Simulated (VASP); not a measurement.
A run of VASP 6.6.1 is set up as follows.

Contents of POSCAR:

```
P
1.0
    0.0000000000      2.6952238640      2.6952238640
    2.6952238640      0.0000000000      2.6952238640
    2.6952238640      2.6952238640      0.0000000000
P
2
Direct
    1.0000000000      1.0000000000      1.0000000000
    0.2500000000      0.2500000000      0.2500000000
```

INCAR.step1

```
ALGO = Normal ; EDIFF = 1E-5
ENCUT = 550 ; GGA = PE
GGA_COMPAT = False ; ISMEAR = -1
LASPH = True ; LCHARG = False
LREAL = False ; LWAVE = True
NBANDS = 12 ; NELM = 120
PREC = Accurate ; SIGMA = 0.02
```

The input INCAR.step2:

```
ALGO = Normal ; EDIFF = 1E-6
ENCUT = 550 ; GGA_COMPAT = False
ISIF = 2 ; ISMEAR = -1
ISTART = 1 ; LASPH = True
LCHARG = False ; LMIXTAU = True
LREAL = False ; LWAVE = False
METAGGA = R2SCAN ; NBANDS = 12
NELM = 120 ; PREC = Accurate
SIGMA = 0.02
```

File KPOINTS:

```
k-points
0
Gamma
  15 15 15
```

Potentials or basis: VASP PAW PBE potentials, release 64 (P).

Command:

```sh
$ cat potpaw_PBE.64/P/POTCAR > POTCAR
$ cp INCAR.step1 INCAR
$ mpirun -np 1 vasp_std > vasp.out
$ cp INCAR.step2 INCAR
$ mpirun -np 1 vasp_std > vasp.out
```

(1) Predict the pressure.

(2) What does it give for the band gap on the k mesh?

Answers

(1) 0.7 GPa.

(2) zero (bands 5 and 6 overlap by 2.30 eV).

Caveat: the PAW data sets were made with another functional, which shifts forces and pressure a little.

The r2SCAN single point behind this (2 atoms in its input) took 3.4 min of wall time on one MPI rank of Intel Xeon (Emerald Rapids). The host was shared with other jobs, which can slow a run.
